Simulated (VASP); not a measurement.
Here is a VASP 6.6.1 calculation.

File INCAR:

```
SYSTEM = HfAl3N4
PREC     = Accurate       ! precision mode
ENCUT    = 520            ! plane-wave cutoff, eV
EDIFF    = 1E-7           ! SCF threshold, eV
ISMEAR   = 0              ! smearing method
SIGMA    = 0.1            ! smearing width, eV
LREAL    = .FALSE.        ! projectors in reciprocal space
LASPH    = .TRUE.         ! aspherical terms in the spheres
NELM     = 100            ! most SCF steps
ALGO     = Normal         ! electronic algorithm
ISIF     = 2              ! what is computed and relaxed
LWAVE    = .FALSE.        ! write WAVECAR
LCHARG   = .FALSE.        ! write CHGCAR
GGA      = PE             ! functional
NBANDS   = 30             ! bands
```

The input KPOINTS:

```
Automatic mesh
0
G
  6 6 6
  0 0 0
```

File POSCAR:

```
HfAl3N4
1.0
   -2.3784327600      2.3784327600      4.7568655300
    2.3784327600     -2.3784327600      4.7568655300
    2.3784327600      2.3784327600     -4.7568655300
Hf Al N
1 3 4
Direct
    0.5000000000      0.5000000000      0.0000000000
    0.0000000000      0.0000000000      0.0000000000
    0.7500000000      0.2500000000      0.5000000000
    0.2500000000      0.7500000000      0.5000000000
    0.7500000000      0.7500000000      0.0000000000
    0.2500000000      0.2500000000      0.0000000000
    0.5000000000      0.0000000000      0.5000000000
    0.0000000000      0.5000000000      0.5000000000
```

Potentials or basis: VASP PAW PBE potentials, release 64 (Hf_pv, Al, N).

The run is started by

```sh
$ cat potpaw_PBE.64/Hf_pv/POTCAR potpaw_PBE.64/Al/POTCAR potpaw_PBE.64/N/POTCAR > POTCAR
$ mpirun -np 1 vasp_std > vasp.out
```

(1) Estimate the pressure.

(2) Estimate the largest force.

(3) What does it give for the band gap on the k mesh?

Answers

(1) -34.7 GPa.

(2) 0.356 eV/Å.

(3) zero (an odd number of electrons rules out a gap without spin polarisation).

Caveat: the cell stands under tension; spin-orbit coupling is left out, which moves the levels of the heavy elements; an odd number of electrons without spin polarisation forces a metal; a magnetic or distorted state may lie lower.

Run time: the PBE single point behind this (8 atoms in its input) took 1.7 min (wall time) on one MPI rank of AMD EPYC 9R45 (Zen 5). The host was shared, so the time is rough.
